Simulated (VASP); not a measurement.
# WSe2: single point with PBE

WSe2:

```xyz
6
Lattice="3.2991 0.0000 0.0000 -1.6495 2.8571 0.0000 0.0000 0.0000 13.0275" Properties=species:S:1:pos:R:3 pbc="T T T"
W     0.0000    1.9047    3.2569
W     1.6495    0.9524    9.7706
Se    0.0000    1.9047    8.0914
Se    1.6495    0.9524    1.5776
Se    0.0000    1.9047   11.4499
Se    1.6495    0.9524    4.9361
```

- Program: VASP 6.6.1
- Task: single point
- Functional: PBE
- Potentials or basis: VASP PAW PBE potentials, release 64 (W_sv, Se)
- Cutoff: 520 eV
- k mesh: 6 × 6 × 2
- Occupations: fermi-dirac, width 0.0101 eV
- Spin: no spin polarisation
- Dipole correction: no
- Further INCAR settings: ALGO = Normal; EDIFF = 1e-06; NBANDS = 35

```yaml
Pressure: 2.7 GPa
Largest_force: 0.060 eV/Å
Band_gap_on_the_k_mesh: 0.98 eV (least direct gap 1.51 eV)
```

Forces in eV/Å, atoms in the order of the input:
```
W    0.000  0.000  0.000
W    0.000  0.000  0.000
Se   0.000  0.000 -0.060
Se   0.000  0.000 -0.060
Se   0.000  0.000  0.060
Se   0.000  0.000  0.060
```

Stress tensor (GPa, compression positive):
```
2.43 0.00 0.00
0.00 2.43 0.00
0.00 0.00 3.14
```

Levels at points of the mesh, in eV from the valence-band top:
| k point | band 23 | band 24 | band 25 | band 26 | band 27 | band 28 | band 29 | band 30 |
| --- | --- | --- | --- | --- | --- | --- | --- | --- |
| (0.00, 0.00, 0.00) | -1.47 | -1.07 | -1.07 | 0.00 | 2.63 | 2.63 | 2.67 | 2.68 |
| (0.50, 0.00, 0.00) | -1.40 | -1.34 | -1.25 | -1.10 | 2.12 | 2.15 | 2.30 | 2.63 |
| (0.00, 0.50, 0.00) | -1.40 | -1.34 | -1.25 | -1.10 | 2.12 | 2.15 | 2.30 | 2.63 |
| (0.50, 0.50, 0.00) | -1.40 | -1.34 | -1.25 | -1.10 | 2.12 | 2.15 | 2.30 | 2.63 |
| (0.00, 0.00, 0.50) | -1.50 | -1.50 | -0.21 | -0.21 | 2.63 | 2.63 | 2.63 | 2.63 |
| (0.50, 0.00, 0.50) | -1.31 | -1.31 | -1.22 | -1.22 | 2.13 | 2.13 | 2.50 | 2.50 |
| (0.00, 0.50, 0.50) | -1.31 | -1.31 | -1.22 | -1.22 | 2.13 | 2.13 | 2.50 | 2.50 |
| (0.50, 0.50, 0.50) | -1.31 | -1.31 | -1.22 | -1.22 | 2.13 | 2.13 | 2.50 | 2.50 |

It took 2.9 min on 1 thread of Intel(R) Xeon(R) Platinum 8259CL CPU @ 2.50GHz (Skylake/Cascade Lake) (shared host), peak memory 0.34 GiB.

Caveat: spin-orbit coupling is left out, which moves the levels of the heavy elements; this functional lacks dispersion, which binds layers or chains, so the pressure and a relaxed spacing across them are unreliable. A k mesh can miss the band edges.
